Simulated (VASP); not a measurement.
# RuC2 (P3_121) in VASP: single point with PBE

Aim: the single point of RuC2 with PBE.

All numbers are computed with VASP 6.6.1; they aren't measurements. Logs are shortened: lines on timing, memory, paths and dates and some standing lists are left out, and cuts for length are marked.

### Step 1. The cell of the first run

The typed cell holds 9 atoms: a = 5.756 Å, b = 5.756 Å, c = 6.745 Å, α = 90.00°, β = 90.00°, γ = 120.00°.

### Step 2. Single point, PBE

File INCAR:

```
SYSTEM = RuC2
  PREC = Accurate
  ENCUT = 520
  EDIFF = 1E-6
  ISMEAR = 0
  SIGMA = 0.1
  LREAL = .FALSE.
  LASPH = .TRUE.
  NELM = 60
  ALGO = Normal
  ISIF = 2
  LWAVE = .FALSE.
  LCHARG = .TRUE.
  GGA = PE
  LELF = .TRUE.
  LVHAR = .TRUE.
  NBANDS = 43
```

File KPOINTS:

```
Automatic mesh
0
G
  6 6 4
  0 0 0
```

File POSCAR:

```
RuC2
1.0
    5.7560163665      0.0000000000      0.0000000000
   -2.8780081832      4.9848563980      0.0000000000
    0.0000000000      0.0000000000      6.7445210475
Ru C
3 6
Direct
    0.5000691447      0.0000000000      0.3333333333
    0.0000000000      0.5000691447      0.6666666667
    0.4999308553      0.4999308553      0.0000000000
    0.4371044229      0.2184562445      0.1666630461
    0.7815437555      0.2186481783      0.4999963794
    0.7813518217      0.5628955771      0.8333297127
    0.2184562445      0.4371044229      0.8333369539
    0.2186481783      0.7815437555      0.5000036206
    0.5628955771      0.7813518217      0.1666702873
```

Potentials or basis: VASP PAW PBE potentials, release 64 (Ru_pv, C).

On the command line:

```sh
$ cat potpaw_PBE.64/Ru_pv/POTCAR potpaw_PBE.64/C/POTCAR > POTCAR
$ mpirun -np 1 vasp_std > vasp.out
```

OUTCAR:

```text
SYSTEM = RuC2
   PREC = Accurate
   ENCUT = 520
   EDIFF = 1E-6
   ISMEAR = 0
   LREAL = .FALSE.
   LASPH = .TRUE.
   NELM = 60
   ISIF = 2
   GGA = PE

 ion  position               nearest neighbor table
   1  0.500  0.000  0.333-   4 1.85   8 1.85   9 1.85   5 1.85
   2  0.000  0.500  0.667-   7 1.85   5 1.85   6 1.85   8 1.85
   3  0.500  0.500  0.000-   9 1.85   6 1.85   4 1.85   7 1.85
   4  0.437  0.218  0.167-   1 1.85   3 1.85
   5  0.782  0.219  0.500-   2 1.85   1 1.85
   6  0.781  0.563  0.833-   3 1.85   2 1.85
   7  0.218  0.437  0.833-   2 1.85   3 1.85
   8  0.219  0.782  0.500-   1 1.85   2 1.85
   9  0.563  0.781  0.167-   3 1.85   1 1.85

  LATTYP: Found a hexagonal cell.
 ALAT       =     5.7560163665
 C/A-ratio  =     1.1717341679

  Lattice vectors:

 A1 = (   5.7560163665,   0.0000000000,   0.0000000000)
 A2 = (  -2.8780081832,   4.9848563980,   0.0000000000)
 A3 = (   0.0000000000,   0.0000000000,   6.7445210475)

Analysis of symmetry for initial positions (statically):
=====================================================================
 Subroutine PRICEL returns:
 Original cell was already a primitive cell.

 Routine SETGRP: Setting up the symmetry group for a
 hexagonal supercell.

 Subroutine GETGRP returns: Found  6 space group operations
 (whereof  2 operations were pure point group operations)
 out of a pool of 24 trial point group operations.

The static configuration has the point symmetry C_2 .
 The point group associated with its full space group is D_3 .

Analysis of symmetry for dynamics (positions and initial velocities):
=====================================================================
 Subroutine PRICEL returns:
 Original cell was already a primitive cell.

 Routine SETGRP: Setting up the symmetry group for a
 hexagonal supercell.

 Subroutine GETGRP returns: Found  6 space group operations
 (whereof  2 operations were pure point group operations)
 out of a pool of 24 trial point group operations.

The dynamic configuration has the point symmetry C_2 .
 The point group associated with its full space group is D_3 .

 Subroutine INISYM returns: Found  6 space group operations
 (whereof  2 operations are pure point group operations),
 and found     1 'primitive' translations

[... 113 lines left out ...]
   ISIF   =      2    stress and relaxation
   ISYM   =      2    0-nonsym 1-usesym 2-fastsym
   POTIM  = 0.5000    time-step for ionic-motion
   TEBEG  =    0.0;   TEEND  =   0.0 temperature during run
   PSTRESS=    0.0 pullay stress
   NELECT =      66.0000    total number of electrons
   NUPDOWN=      -1.0000    fix difference up-down
   EMIN   =  10.00;   EMAX   =-10.00  energy-range for DOS
   EFERMI =   0.00;   METHOD = LEGACY
   ISMEAR =     0;   SIGMA  =   0.10  broadening in eV -4-tet -1-fermi 0-gaus
   EFERMI_NEDOS =   21; number of points for ismear=-14 and -15
   IALGO  =     38    algorithm
   IMIX   =      4    mixing-type and parameters
     AMIX     =   0.40;   BMIX     =  1.00
     AMIX_MAG =   1.60;   BMIX_MAG =  1.00
  volume/ion in A,a.u.               =      21.50       145.10
  Fermi-wavevector in a.u.,A,eV,Ry     =   1.143793  2.161456 17.800000  1.308263
  Thomas-Fermi vector in A             =   2.280487
   LORBIT       =      0    0 simple, 1 ext, 2 COOP (PROOUT), +10 PAW based schemes
   GGA     = PE    functional components
   LHFCALC =     F    Hartree Fock is set to
   AEXX    =    0.0000 exact exchange contribution
   IVDW    =     0    specifies the selected vdW correction
   LEPSILON=     F    determine dielectric tensor
   LRPA    =     F    only Hartree local field effects (RPA)
 non-spin polarized calculation
 Gauss-broadening in eV      SIGMA  =   0.10
  energy-cutoff  :      520.00
  volume of cell :      193.52
 maximum number of plane-waves:      5269
 NGX is ok and might be reduce to    48

 number of electron      66.0000010 magnetization

 Free energy of the ion-electron system (eV)
  ---------------------------------------------------
  ext. energy  EPLUGINS =         0.00000000
  ---------------------------------------------------
  free energy    TOTEN  =       -67.88624127 eV

  energy without entropy =      -67.85475236  energy(sigma->0) =      -67.87049682

 E-fermi :   0.9271     XC(G=0):  -8.0029

 val. band max:        0.9261696106   @ k =   0.3333   0.0000   0.5000
 cond. band min:       0.9381507769   @ k =   0.3333   0.3333   0.5000
 fundamental gap:      0.0119811663
 Fermi energy:         0.9271329153

 k-point     1 :       0.0000    0.0000    0.0000
  band No.  band energies     occupation
      1     -42.7410      2.00000
      2     -42.7410      2.00000
      3     -42.7350      2.00000
      4     -42.6944      2.00000
      5     -42.6808      2.00000
      6     -42.6808      2.00000
[... 1093 lines left out ...]
     42       4.1414      0.00000
     43       5.0287      0.00000

------------------------ aborting loop because EDIFF is reached ----------------------------------------

  FORCE on cell =-STRESS in cart. coord.  units (eV):
  Direction    XX          YY          ZZ          XY          YZ          ZX
  --------------------------------------------------------------------------------------
  -------------------------------------------------------------------------------------
  Total       -0.0994917     -0.0994917      0.0037258     -0.0000000     -0.0000000     -0.0000000
  in kB       -0.8237048     -0.8237048      0.0308467     -0.0000000     -0.0000000     -0.0000000
  external PRESSURE =      -0.5388543 kB  Pullay stress =       0.0000000 kB

 VOLUME and BASIS-vectors are now :
 -----------------------------------------------------------------------------
  energy-cutoff  :      520.00
  volume of cell :      193.52
      direct lattice vectors                 reciprocal lattice vectors
     5.756016366  0.000000000  0.000000000     0.173731264  0.100303792  0.000000000
    -2.878008183  4.984856398  0.000000000     0.000000000  0.200607584  0.000000000
     0.000000000  0.000000000  6.744521048     0.000000000  0.000000000  0.148268497

 POSITION                                       TOTAL-FORCE (eV/Angst)
 -----------------------------------------------------------------------------------
      2.87841      0.00000      2.24817         0.002451     -0.000000      0.000000
     -1.43920      2.49277      4.49635        -0.001226      0.002123      0.000000
      1.43881      2.49208      0.00000        -0.001226     -0.002123      0.000000
      1.88726      1.08897      1.12406         0.004107      0.004329     -0.000820
      3.86931      1.08993      3.37224        -0.005803      0.001392     -0.000820
      2.87746      2.80595      5.62041         0.001696     -0.005722     -0.000820
     -0.00055      2.17890      5.62046         0.001696      0.005722      0.000820
     -0.99075      3.89588      3.37228         0.004107     -0.004329      0.000820
      0.99130      3.89493      1.12411        -0.005803     -0.001392      0.000820
 -----------------------------------------------------------------------------------
    total drift:                                0.000000     -0.000000      0.000000

  FREE ENERGIE OF THE ION-ELECTRON SYSTEM (eV)
  ---------------------------------------------------
  free  energy   TOTEN  =       -67.8862412742 eV

  energy  without entropy=      -67.8547523626  energy(sigma->0) =      -67.87049682
```

OSZICAR:

```text
N       E                     dE             d eps       ncg     rms          rms(c)
DAV:   1     0.517495384592E+03    0.51750E+03   -0.36807E+04  2584   0.141E+03
DAV:   2    -0.383258493697E+02   -0.55582E+03   -0.53256E+03  2340   0.360E+02
DAV:   3    -0.793451029190E+02   -0.41019E+02   -0.39556E+02  2708   0.847E+01
DAV:   4    -0.806105430092E+02   -0.12654E+01   -0.12561E+01  2456   0.141E+01
DAV:   5    -0.806522844964E+02   -0.41741E-01   -0.41717E-01  2815   0.252E+00    0.575E+01
DAV:   6    -0.855504876165E+02   -0.48982E+01   -0.23132E+02  2308   0.762E+01    0.305E+01
DAV:   7    -0.676648863556E+02    0.17886E+02   -0.74752E+01  2168   0.565E+01    0.924E+00
DAV:   8    -0.680743438620E+02   -0.40946E+00   -0.62531E+00  2218   0.103E+01    0.582E+00
DAV:   9    -0.678843814118E+02    0.18996E+00   -0.68203E-01  2762   0.499E+00    0.160E+00
DAV:  10    -0.678868710940E+02   -0.24897E-02   -0.50220E-02  2320   0.106E+00    0.515E-01
DAV:  11    -0.678861864492E+02    0.68464E-03   -0.45065E-03  2960   0.281E-01    0.242E-01
DAV:  12    -0.678862077166E+02   -0.21267E-04   -0.24891E-03  2437   0.189E-01    0.415E-02
DAV:  13    -0.678862462855E+02   -0.38569E-04   -0.14024E-04  2309   0.611E-02    0.338E-02
DAV:  14    -0.678862404713E+02    0.58142E-05   -0.45131E-05  2493   0.324E-02    0.185E-02
DAV:  15    -0.678862420593E+02   -0.15880E-05   -0.23689E-06  1986   0.818E-03    0.763E-03
DAV:  16    -0.678862412742E+02    0.78510E-06   -0.17626E-06  1422   0.537E-03
   1 F= -.67886241E+02 E0= -.67870497E+02  d E =-.314889E-01
```

stdout:

```text
POSCAR found type information on POSCAR RuC
 POSCAR found :  2 types and       9 ions
 scaLAPACK will be used
 LDA part: xc-table for (Slater+PW92), standard interpolation
 POSCAR, INCAR and KPOINTS ok, starting setup
 FFT: planning ... GRIDC
 FFT: planning ... GRID_SOFT
 FFT: planning ... GRID
 WAVECAR not read
 entering main loop
```

Run time: 5.2 min. Hardware: 1 thread of AMD EPYC 7R13 (Zen 3), shared host; peak memory 0.38 GiB.

Results:

```
Free energy            : -67.8862 eV
Pressure               : -0.1 GPa
Largest force          : 0.006 eV/Å
Band gap on the k mesh : zero (bands 33 and 34 overlap by 0.15 eV)
```

Forces on the atoms (eV/Å):
```
Ru   0.002  0.000  0.000
Ru  -0.001  0.002  0.000
Ru  -0.001 -0.002  0.000
C    0.004  0.004 -0.001
C   -0.006  0.001 -0.001
C    0.002 -0.006 -0.001
C    0.002  0.006  0.001
C    0.004 -0.004  0.001
C   -0.006 -0.001  0.001
```

Stress tensor (GPa, compression positive):
```
-0.08  0.00  0.00
 0.00 -0.08  0.00
 0.00  0.00  0.00
```
